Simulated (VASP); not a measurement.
# TiTe2 (P-3m1) in VASP: notebook, part 2 of 2

VASP 6.6.1. The steps go on from the part before.

## 4. Relaxation of the atoms, PBE+D3(BJ)

This run uses another cell than the first one, of 26.76 Å³/atom.

INCAR

```
SYSTEM = TiTe2
  PREC = Accurate
  ENCUT = 520
  EDIFF = 1E-6
  ISMEAR = 0
  SIGMA = 0.1
  LREAL = .FALSE.
  LASPH = .TRUE.
  NELM = 80
  ALGO = Fast
  ISIF = 2
  LWAVE = .FALSE.
  LCHARG = .FALSE.
  GGA = PE
  IVDW = 12
  IBRION = 2
  NSW = 60
  EDIFFG = -0.01
  KPAR = 4
```

KPOINTS

```
regular mesh
0
G
  15 15 8
  0 0 0
```

POSCAR

```
TiTe2
1.0
    3.7770000000      0.0000000000      0.0000000000
   -1.8885000000      3.2709779501      0.0000000000
    0.0000000000      0.0000000000      6.4980000000
Ti Te
1 2
Direct
    0.0000000000      0.0000000000      0.0000000000
    0.6666666667      0.3333333333      0.2628000000
    0.3333333333      0.6666666667      0.7372000000
```

Potentials or basis: VASP PAW PBE potentials, release 64 (Ti_sv, Te).

On the command line:

```console
$ cat potpaw_PBE.64/Ti_sv/POTCAR potpaw_PBE.64/Te/POTCAR > POTCAR
$ mpirun -np 4 vasp_std > vasp.out
```

OUTCAR:

```text
SYSTEM = TiTe2
   PREC = Accurate
   ENCUT = 520
   EDIFF = 1E-6
   ISMEAR = 0
   LREAL = .FALSE.
   LASPH = .TRUE.
   NELM = 80
   ISIF = 2
   GGA = PE
   IVDW = 12
   IBRION = 2
   NSW = 60
   EDIFFG = -0.01
 IVDW          = 12

 ion  position               nearest neighbor table
   1  0.000  0.000  0.000-   2 2.77   3 2.77   2 2.77   3 2.77   2 2.77   3 2.77
   2  0.667  0.333  0.263-   1 2.77   1 2.77   1 2.77
   3  0.333  0.667  0.737-   1 2.77   1 2.77   1 2.77

  LATTYP: Found a hexagonal cell.
 ALAT       =     3.7770000000
 C/A-ratio  =     1.7204130262

  Lattice vectors:

 A1 = (   3.7770000000,   0.0000000000,   0.0000000000)
 A2 = (  -1.8885000000,   3.2709779501,   0.0000000000)
 A3 = (   0.0000000000,   0.0000000000,   6.4980000000)

Analysis of symmetry for initial positions (statically):
=====================================================================
 Subroutine PRICEL returns:
 Original cell was already a primitive cell.

 Routine SETGRP: Setting up the symmetry group for a
 hexagonal supercell.

 Subroutine GETGRP returns: Found 12 space group operations
 (whereof 12 operations were pure point group operations)
 out of a pool of 24 trial point group operations.

The static configuration has the point symmetry D_3d.

Analysis of symmetry for dynamics (positions and initial velocities):
=====================================================================
 Subroutine PRICEL returns:
 Original cell was already a primitive cell.

 Routine SETGRP: Setting up the symmetry group for a
 hexagonal supercell.

 Subroutine GETGRP returns: Found 12 space group operations
 (whereof 12 operations were pure point group operations)
 out of a pool of 24 trial point group operations.

The dynamic configuration has the point symmetry D_3d.

 Subroutine INISYM returns: Found 12 space group operations
 (whereof 12 operations are pure point group operations),
 and found     1 'primitive' translations

[... 100 lines left out ...]
   IBRION =      2    ionic relax: 0-MD 1-quasi-New 2-CG
   NFREE  =      1    steps in history (QN), initial steepest desc. (CG)
   ISIF   =      2    stress and relaxation
   ISYM   =      2    0-nonsym 1-usesym 2-fastsym
   POTIM  = 0.5000    time-step for ionic-motion
   TEBEG  =    0.0;   TEEND  =   0.0 temperature during run
   PSTRESS=    0.0 pullay stress
   NELECT =      24.0000    total number of electrons
   NUPDOWN=      -1.0000    fix difference up-down
   EMIN   =  10.00;   EMAX   =-10.00  energy-range for DOS
   EFERMI =   0.00;   METHOD = LEGACY
   ISMEAR =     0;   SIGMA  =   0.10  broadening in eV -4-tet -1-fermi 0-gaus
   EFERMI_NEDOS =   21; number of points for ismear=-14 and -15
   IALGO  =     68    algorithm
   IMIX   =      4    mixing-type and parameters
     AMIX     =   0.40;   BMIX     =  1.00
     AMIX_MAG =   1.60;   BMIX_MAG =  1.00
  volume/ion in A,a.u.               =      26.76       180.58
  Fermi-wavevector in a.u.,A,eV,Ry     =   1.094655  2.068597 16.303438  1.198269
  Thomas-Fermi vector in A             =   2.230964
   LORBIT       =      0    0 simple, 1 ext, 2 COOP (PROOUT), +10 PAW based schemes
   GGA     = PE    functional components
   LHFCALC =     F    Hartree Fock is set to
   AEXX    =    0.0000 exact exchange contribution
   IVDW    =    12    specifies the selected vdW correction
   LEPSILON=     F    determine dielectric tensor
   LRPA    =     F    only Hartree local field effects (RPA)
 conjugate gradient relaxation of ions
 non-spin polarized calculation
 RMM-DIIS sequential band-by-band and
 Gauss-broadening in eV      SIGMA  =   0.10
  energy-cutoff  :      520.00
  volume of cell :       80.28
 maximum number of plane-waves:      2184
   NGX = 13   NGY = 13   NGZ = 25

--------------------------------------- Ionic step        1  -------------------------------------------

 number of electron      23.9999998 magnetization

 Free energy of the ion-electron system (eV)
  ---------------------------------------------------
  ext. energy  EPLUGINS =         0.00000000
  ---------------------------------------------------
  free energy    TOTEN  =       -16.20602413 eV

  energy without entropy =      -16.19871673  energy(sigma->0) =      -16.20237043

------------------------ aborting loop because EDIFF is reached ----------------------------------------

 Edisp (eV)   -1.47475

 E8    (eV) :    -0.6840
[... 73 lines left out ...]
--------------------------------------- Ionic step        3  -------------------------------------------

 number of electron      23.9999998 magnetization

 Free energy of the ion-electron system (eV)
  ---------------------------------------------------
  ext. energy  EPLUGINS =         0.00000000
  ---------------------------------------------------
  free energy    TOTEN  =       -16.20616785 eV

  energy without entropy =      -16.19885911  energy(sigma->0) =      -16.20251348

 E-fermi :   6.8501     XC(G=0):  -9.8630

 val. band max:        6.8477066999   @ k =   0.0667   0.0000   0.1250
 cond. band min:       6.8597148001   @ k =   0.3333  -0.0000   0.5000
 fundamental gap:      0.0120081002
 Fermi energy:         6.8501470569

 k-point     1 :       0.0000    0.0000    0.0000
  band No.  band energies     occupation
      1     -50.6641      2.00000
      2     -26.9224      2.00000
      3     -26.9224      2.00000
      4     -26.8783      2.00000
      5      -5.5788      2.00000
      6      -4.0762      2.00000
[... 433 lines left out ...]
      3     -26.9410      2.00000
      4     -26.8680      2.00000
      5      -3.6909      2.00000
      6      -3.5323      2.00000
[... 8 lines left out ...]
     15       8.2420      0.00000
     16       9.0336      0.00000

 [... further k-points ...]

------------------------ aborting loop because EDIFF is reached ----------------------------------------

 Edisp (eV)   -1.47480

 E8    (eV) :    -0.6840
[... 26 lines left out ...]
  FREE ENERGIE OF THE ION-ELECTRON SYSTEM (eV)
  ---------------------------------------------------
  free  energy   TOTEN  =       -17.6809680720 eV

  energy  without entropy=      -17.6736593332  energy(sigma->0) =      -17.67731370

 reached required accuracy - stopping structural energy minimisation
```

Wall time 4.6 min (4 MPI ranks of Oxide Virtual Turin-like, shared host); peak memory 0.38 GiB.

Results:

| Property | Result |
| --- | --- |
| Free energy | -17.6810 eV |
| Energy gained by relaxing | 0.1 meV/atom |
| Ionic steps | 3 |
| Pressure after relaxing | -2.2 GPa |
| Band gap on the k mesh | zero (bands 12 and 13 overlap by 0.65 eV) |
| Dispersion energy per atom | -0.492 eV |

The path:
```tsv
step	energy change (eV)	largest force (eV/Å)	pressure (GPa)
1	0.0000	0.0427	-2.12
2	-0.0001	0.0231	-2.10
3	-0.0002	0.0010	-2.19
```

Final structure:
```yaml
crystal:
  lattice:
    - [3.77700, 0.00000, 0.00000]
    - [-1.88850, 3.27098, 0.00000]
    - [0.00000, 0.00000, 6.49800]
  atoms:
    - { symbol: Ti, position: [0.00000, 0.00000, 0.00000] }
    - { symbol: Te, position: [0.66667, 0.33333, 0.26349] }
    - { symbol: Te, position: [0.33333, 0.66667, 0.73651] }
```

Caveat: spin-orbit coupling is left out, which moves the levels of the heavy elements.

## 5. Summary

```tsv
task	cell	k mesh	cutoff (eV)	gap on the mesh (eV)	pressure (GPa)	largest force (eV/Å)
relaxation of shape and atoms at fixed volume	relaxed from a = 3.795, b = 3.795, c = 6.659 Å, angles 90.0, 90.0, 120.0°, 3 atoms, atomic positions A	15 × 15 × 8	600	none	-2.6	0.01
single point	a = 3.696, b = 3.696, c = 6.383 Å, angles 90.0, 90.0, 120.0°, 3 atoms, atomic positions B	12 × 12 × 6	500	none	0.0	0.01
relaxation of the atoms	atoms relaxed from a = 3.777, b = 3.777, c = 6.498 Å, angles 90.0, 90.0, 120.0°, 3 atoms, atomic positions C	15 × 15 × 8	520	none	-2.2	-
```

Alike in all rows: level PBE+D3(BJ); potentials or basis VASP PAW PBE potentials, release 64 (Ti_sv, Te); no spin polarisation; smearing gaussian 0.1 eV.

Caveats: spin-orbit coupling is left out, which moves the levels of the heavy elements.

Absolute energies hang on the potentials; compare differences alone.
